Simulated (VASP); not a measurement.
## CoSi: single point with PBE

Crystal: CoSi.

```
Co Si
1.0
     4.43800    0.00000    0.00000
     0.00000    4.43800    0.00000
     0.00000    0.00000    4.43800
Co Si
4 4
Direct
  0.14000 0.14000 0.14000
  0.36000 0.86000 0.64000
  0.64000 0.36000 0.86000
  0.86000 0.64000 0.36000
  0.84300 0.84300 0.84300
  0.65700 0.15700 0.34300
  0.34300 0.65700 0.15700
  0.15700 0.34300 0.65700
```

- Program: VASP 6.6.1
- Task: single point
- Functional: PBE
- Potentials or basis: VASP PAW PBE potentials, release 64 (Co, Si)
- Cutoff: 600 eV
- k mesh: 7 × 7 × 7
- Occupations: fermi-dirac, width 0.05 eV
- Spin: no spin polarisation

The pressure is -0.4 GPa and the largest force is 0.271 eV/Å. The band gap on the k mesh is zero (bands 26 and 27 overlap by 0.01 eV).

Forces on the atoms (eV/Å):
```
Co   0.156  0.156  0.156
Co  -0.156 -0.156  0.156
Co   0.156 -0.156 -0.156
Co  -0.156  0.156 -0.156
Si  -0.022 -0.022 -0.022
Si   0.022  0.022 -0.022
Si  -0.022  0.022  0.022
Si   0.022 -0.022  0.022
```

Levels at points of the mesh, in eV from the Fermi level:
| k point | band 22 | band 23 | band 24 | band 25 | band 26 | band 27 | band 28 | band 29 | band 30 | band 31 |
| --- | --- | --- | --- | --- | --- | --- | --- | --- | --- | --- |
| (0.00, 0.00, 0.00) | -0.93 | -0.80 | -0.80 | -0.04 | -0.04 | -0.04 | 2.43 | 2.43 | 2.43 | 2.90 |

Wall time 2.8 min on 1 thread of Oxide Virtual Turin-like Processor, on a shared host, peak memory 0.21 GiB.

Spin polarisation is off, so any magnetic state and its effect on volume and gap are missing.
